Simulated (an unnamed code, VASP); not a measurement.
HfSi2 in VASP and in the unnamed code

```
Hf Si
1.0
     3.68253    0.00000    0.00000
     0.00000   14.59200    0.00000
     0.00000    0.00000    3.65979
Hf Si
4 8
Direct
  0.00000 0.10546 0.25000
  0.50000 0.39454 0.75000
  0.50000 0.60546 0.25000
  0.00000 0.89454 0.75000
  0.00000 0.44572 0.25000
  0.50000 0.05428 0.75000
  0.50000 0.24972 0.25000
  0.00000 0.25028 0.75000
  0.50000 0.94572 0.25000
  0.00000 0.55428 0.75000
  0.00000 0.74972 0.25000
  0.50000 0.75028 0.75000
```

Alike in both runs: task single point; functional PBE; k mesh 10 × 4 × 10; occupations gaussian, width 0.1 eV; no spin polarisation.

```csv
,VASP,unnamed code
version,VASP 6.6.1,unnamed code
potentials or method,"VASP PAW PBE potentials, release 64 (Hf_pv, Si)","scalar-relativistic, plane waves, PAW"
plane-wave cutoff (eV),500,420
valence electrons in the cell,72,136
```

VASP gave:

```
gap on the k mesh at the Fermi level (eV) : none
pressure (GPa)                            : -0.1
rms of the force components (eV/Å)        : 0.009
```

Problem. Which values does the unnamed code return?

Solution. gap on the k mesh at the Fermi level (eV): none; pressure (GPa): 0.0; rms of the force components (eV/Å): 0.003.

Atom by atom the forces differ by 0.007 eV/Å (rms over components). A gap of «none» marks a metal or a gap that the smearing closes. VASP's potentials hold 72 valence electrons a cell and the unnamed code's 136, so a difference there can come from the potentials and not from the codes.

Neither program's run includes spin-orbit coupling.

Cost of the runs:

- unnamed code: 121 s of wall time on 1 thread of an Intel Xeon Platinum 8259CL (Skylake/Cascade Lake), started by `dft run input.yaml --threads 1 --pin off --max-ram 2560MiB --backend cpu --events-out ev --progress --plain --runs-dir out`.

Each time is that of a single run on a host shared with other jobs, which can slow it. A time includes anything else that the run computed. The unnamed code was a development build. These times show the scale of the cost.
